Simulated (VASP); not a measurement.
**Co: single point with revPBE**

Crystal: Co.

```xyz
1
Lattice="-1.3911 1.3911 1.3911 1.3911 -1.3911 1.3911 1.3911 1.3911 -1.3911" Properties=species:S:1:pos:R:3 pbc="T T T"
Co    0.0000    0.0000    0.0000
```

* Program: VASP 6.6.1
* Task: single point
* Functional: revPBE
* Potentials or basis: VASP PAW PBE potentials, release 64 (Co)
* Cutoff: 520 eV
* k mesh: 26 × 26 × 26
* Occupations: fermi-dirac, width 0.1 eV
* Spin: no spin polarisation
* Dipole correction: no
* Further INCAR settings: ALGO = Normal; EDIFF = 1e-07; NBANDS = 10

```json
{
  "Pressure": "-0.6 GPa"
}
```

Levels at points of the mesh, in eV from the Fermi level:
```
           k point  band 1  band 2  band 3  band 4  band 5  band 6  band 7  band 8  band 9  band 10
(0.00, 0.00, 0.00)   -8.77   -1.77   -1.77   -1.77   -0.27   -0.27   25.85   25.85   25.85    31.34
(0.50, 0.00, 0.00)   -4.51   -2.86   -0.31   -0.08    0.42    0.86    7.57   19.00   20.81    24.28
(0.50, 0.50, 0.50)   -4.16   -4.16    0.60    0.60    0.60   10.18   10.18   10.18   16.21    16.21
```

It took 92 s on 1 thread of AMD EPYC 7R43 64-Core Processor (Zen 3) (shared host), peak memory 0.13 GiB.

Caveat: the PAW data sets were made with another functional, which shifts forces and pressure a little; the run has no spin polarisation. Spin polarisation is off, so any magnetic state and its effect on volume and gap are missing.
